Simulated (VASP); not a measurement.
Set up this calculation in VASP 6.6.1, as the native input.

| Quantity | Value |
| --- | --- |
| Task | single point |
| Functional | LDA |
| Potentials or basis | VASP PAW LDA potentials, release 64 (Hf_pv, N) |
| Cutoff | 520 eV |
| k mesh | 16 × 16 × 16 |
| Occupations | gaussian, width 0.15 eV |
| Spin | no spin polarisation |
| Dipole correction | no |
| Further INCAR settings | ALGO = Normal; EDIFF = 1e-06; NBANDS = 14 |

The structure of HfN lies in POSCAR:

```
HfN
1.0
    0.0000000000      2.4548220000      2.4548220000
    2.4548220000      0.0000000000      2.4548220000
    2.4548220000      2.4548220000      0.0000000000
Hf N
1 1
Direct
    0.0000000000      0.0000000000      0.0000000000
    0.6441643748      0.7852785417      0.7852785417
```

This cell differs from its parent crystal: all N atoms moved +0.300 Å, as atom 2 towards its neighbour atom 1 (Hf) at 2.126 Å.

The input as run:

INCAR

```
SYSTEM = HfN
PREC     = Accurate       ! precision mode
ENCUT    = 520            ! plane-wave cutoff, eV
EDIFF    = 1E-6           ! SCF threshold, eV
ISMEAR   = 0              ! smearing method
SIGMA    = 0.15           ! smearing width, eV
LREAL    = .False.        ! projectors in reciprocal space
LASPH    = .True.         ! aspherical terms in the spheres
NELM     = 100            ! most SCF steps
ALGO     = Normal         ! electronic algorithm
ISIF     = 2              ! what is computed and relaxed
LWAVE    = .False.        ! write WAVECAR
LCHARG   = .True.         ! write CHGCAR
GGA      = CA             ! functional
LELF     = .True.         ! ELF
LVHAR    = .True.       
NBANDS   = 14             ! bands
```

KPOINTS

```
Automatic mesh
0
Gamma
  16 16 16
  0 0 0
```

Potentials or basis: VASP PAW LDA potentials, release 64 (Hf_pv, N).

Command:

```bash
$ cat potpaw_LDA.64/Hf_pv/POTCAR potpaw_LDA.64/N/POTCAR > POTCAR
$ mpirun -np 1 vasp_std > vasp.out
```

Results of the run:

The pressure is 2.6 GPa, the largest force is 6.043 eV/Å and the band gap on the k mesh is zero (an odd number of electrons rules out a gap without spin polarisation).

Caveat: the cell differs from its parent crystal (all N atoms moved +0.300 Å, as atom 2 towards its neighbour atom 1 (Hf) at 2.126 Å); spin-orbit coupling is left out, which moves the levels of the heavy elements; an odd number of electrons without spin polarisation forces a metal; a magnetic or distorted state may lie lower.

Wall time 2.6 min on 1 thread of Intel(R) Xeon(R) Platinum 8259CL CPU @ 2.50GHz (Skylake/Cascade Lake) (shared host), peak memory 0.29 GiB.
